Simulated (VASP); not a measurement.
**Si4C3: relaxation of cell and atoms with PBE**

The system is Si4C3.

```xyz
7
Lattice="4.4948 0.0000 0.0000 -2.2474 3.8926 0.0000 0.0000 0.0000 5.7561" Properties=species:S:1:pos:R:3 pbc="T T T"
Si    2.2474    0.0000    0.0000
Si   -1.1237    1.9463    0.0000
Si    1.1237    1.9463    0.0000
Si    0.0000    0.0000    2.8781
C     0.0000    2.5951    0.0000
C     2.2474    1.2975    0.0000
C     0.0000    0.0000    0.0000
```

The cell was generated, and may not be a known phase.

| Item | Value |
| --- | --- |
| Program | VASP 6.6.1 |
| Task | relaxation of cell and atoms |
| Functional | PBE |
| Potentials or basis | VASP PAW PBE potentials, release 64 (Si, C) |
| Cutoff | 600 eV |
| k mesh | 4 × 4 × 3 |
| Occupations | gaussian, width 0.2 eV |
| Spin | no spin polarisation |
| Dipole correction | no |
| Further INCAR settings | ALGO = Normal; EDIFF = 1e-07; IBRION = 2; EDIFFG = -0.08; NSW = 36; ISIF = 3 |

```yaml
Relaxed_volume: 15.80 Å³/atom
Relaxed_cell: a = 6.052 Å, b = 6.052 Å, c = 3.488 Å, α = 90.00°, β = 90.00°, γ = 120.00°
Space_group_after_relaxing_to_0.1_Å: P6/mmm (No. 191)
Pressure_after_relaxing: 0.1 GPa
Band_gap_on_the_k_mesh: zero (bands 14 and 15 overlap by 0.81 eV)
```

Stress tensor (GPa, compression positive):
```
0.01 0.00 0.00
0.00 0.01 0.00
0.00 0.00 0.20
```

Final structure:
```cif
data_structure
_symmetry_space_group_name_H-M 'P 1'
_symmetry_Int_Tables_number 1
_cell_length_a 6.0516
_cell_length_b 6.0516
_cell_length_c 3.4877
_cell_angle_alpha 90.000
_cell_angle_beta 90.000
_cell_angle_gamma 120.000
_cell_volume 110.61
loop_
_atom_site_label
_atom_site_type_symbol
_atom_site_fract_x
_atom_site_fract_y
_atom_site_fract_z
_atom_site_occupancy
Si1 Si 0.50000 0.00000 0.00000 1
Si2 Si 0.00000 0.50000 0.00000 1
Si3 Si 0.50000 0.50000 0.00000 1
Si4 Si 0.00000 0.00000 0.50000 1
C1 C 0.33333 0.66667 0.00000 1
C2 C 0.66667 0.33333 0.00000 1
C3 C 0.00000 0.00000 0.00000 1
```

Levels at points of the mesh, in eV from the Fermi level:
| k point | band 10 | band 11 | band 12 | band 13 | band 14 | band 15 | band 16 | band 17 | band 18 |
| --- | --- | --- | --- | --- | --- | --- | --- | --- | --- |
| (0.00, 0.00, 0.00) | -3.82 | -2.82 | -1.94 | -1.36 | 0.45 | 1.89 | 2.54 | 2.54 | 3.25 |
| (0.50, 0.00, 0.00) | -4.14 | -2.51 | -2.00 | -1.34 | -0.65 | 0.59 | 0.88 | 1.22 | 2.27 |

Wall time 6.1 min on 1 thread of Intel(R) Xeon(R) Processor (Emerald Rapids) (shared host), peak memory 0.24 GiB.

Caveat: the k points lie up to 0.60 Å⁻¹ apart in the final cell, too coarse for converged energies and pressures of a metal; a cell axis changed by over 15 % at a fixed basis, so the end point is rough.
